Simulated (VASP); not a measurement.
Write the native input for VASP 6.6.1 that does the following.

```yaml
Task: relaxation of cell and atoms
Functional: PBE
Potentials_or_basis: VASP PAW PBE potentials, release 64 (Hf_pv, O)
Cutoff: 600 eV
k_mesh: 8 × 8 × 8
Occupations: gaussian, width 0.01 eV
Spin: no spin polarisation
Target_pressure: 2 GPa
Dipole_correction: no
Further_INCAR_settings: ALGO = Normal; EDIFF = 1e-07; IBRION = 2; EDIFFG = -0.05; NSW = 80; ISIF = 3
```

The structure of HfO2 lies in POSCAR:

```
HfO2
1.0
    0.0000000000      2.5575000000      2.5575000000
    2.5575000000      0.0000000000      2.5575000000
    2.5575000000      2.5575000000      0.0000000000
Hf O
1 2
Direct
    0.0000000000      0.0000000000      0.0000000000
    0.2500000000      0.2500000000      0.2500000000
    0.7500000000      0.7500000000      0.7500000000
```

The input as run:

INCAR

```
PREC = Accurate
ENCUT = 600
EDIFF = 1E-7
ISMEAR = 0
SIGMA = 0.01
LREAL = F
LASPH = T
NELM = 120
ALGO = Normal
ISIF = 3
LWAVE = F
LCHARG = F
GGA = PE
IBRION = 2
NSW = 80
EDIFFG = -0.05
PSTRESS = 20.0
GGA_COMPAT = F
NELMIN = 4
```

KPOINTS

```
regular mesh
0
Gamma
  8 8 8
```

Potentials or basis: VASP PAW PBE potentials, release 64 (Hf_pv, O).

The run is started by

```bash
$ cat potpaw_PBE.64/Hf_pv/POTCAR potpaw_PBE.64/O/POTCAR > POTCAR
$ mpirun -np 1 vasp_std > vasp.out
```

Results of the run:

```json
{
 "Relaxed volume": "10.78 Å³/atom",
 "Relaxed cell": "a = 3.577 Å, b = 3.577 Å, c = 3.577 Å, α = 60.00°, β = 60.00°, γ = 60.00°",
 "Space group after relaxing (to 0.1 Å)": "Fm-3m (No. 225)",
 "Energy change on relaxing (the run minimises the enthalpy)": "-5.3 meV/atom",
 "Ionic steps": "3",
 "Pressure after relaxing": "1.9 GPa",
 "Band gap on the k mesh": "3.82 eV"
}
```

Caveat: the cell is relaxed towards a set pressure, so the run minimises the enthalpy, not the energy; spin-orbit coupling is left out, which moves the levels of the heavy elements.

It took 57 s on 1 thread of Intel Xeon 8481C, with other jobs on the host, peak memory 0.18 GiB.
